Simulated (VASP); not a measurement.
Here is a VASP 6.6.1 calculation.

Contents of INCAR:

```
SYSTEM = Ca7S8
ALGO = Normal
EDIFF = 1E-6
ENCUT = 400
GGA = PS
GGA_COMPAT = .FALSE.
ISIF = 2
ISMEAR = 0
LASPH = .TRUE.
LCHARG = .FALSE.
LREAL = .FALSE.
LWAVE = .FALSE.
NBANDS = 72
NELECT = 120.0
NELM = 120
PREC = Accurate
SIGMA = 0.05
```

Contents of KPOINTS:

```
k-points
0
G
  4 4 4
  0 0 0
```

Contents of POSCAR:

```
Ca7S8
1.0
    0.0000000000      5.6343722939     -5.6343722939
    5.6343722939      5.6343722939      0.0000000000
    5.6343722939      0.0000000000     -5.6343722939
Ca S
7 8
Direct
   -0.0000000887      0.3187701143      0.5000000627
    0.5282736647     -0.0101699882      0.4948005482
    0.4717263719      0.5129041620      0.5051994883
   -0.0051995144     -0.0101700770      1.0282737274
    0.0051995144      0.5129041620      0.9717263458
    0.4999999739     -0.0221215414      0.9999999478
    0.4999999739      0.5196630338      0.9999999478
    0.2500246570      0.7486017572      0.2499753170
    0.3015911820      0.2445559023      0.1984087919
    0.7619442373      0.7210232637      0.2619442634
    0.7562783887      0.2629567098      0.2562784148
    0.2437215591      0.7755135394      0.7437215330
    0.2380557993      0.2449117538      0.7380557732
    0.7499752909      0.7486017572      0.7500246309
    0.6984087658      0.2445559023      0.8015911559
```

Potentials or basis: VASP PAW PBE potentials, release 64 (Ca_sv, S).

The run is started by

```bash
$ cat potpaw_PBE.64/Ca_sv/POTCAR potpaw_PBE.64/S/POTCAR > POTCAR
$ mpirun -np 1 vasp_std > vasp.out
```

Q: Predict the largest force.

A: 1.183 eV/Å.

Forces on the atoms (eV/Å):
```
Ca   0.837  0.837  0.000
Ca  -0.023 -0.041  0.048
Ca  -0.041 -0.023 -0.048
Ca  -0.041 -0.023  0.048
Ca  -0.023 -0.041 -0.048
Ca  -0.098 -0.098  0.000
Ca  -0.085 -0.085  0.000
S   -0.048 -0.086  0.000
S   -0.063 -0.177  0.000
S   -0.018 -0.018 -0.015
S   -0.057 -0.057  0.098
S   -0.057 -0.057 -0.098
S   -0.018 -0.018  0.015
S   -0.086 -0.048  0.000
S   -0.177 -0.063  0.000
```

Caveat: the cell carries a net charge on a neutralising background, which shifts energy and pressure; the PAW data sets were made with another functional, which shifts forces and pressure a little.

Timing: the PBEsol single point behind this (15 atoms in its input) took 10 min (wall time) on one MPI rank of virtual AMD Turin. The host was shared with other jobs, which can slow a run.
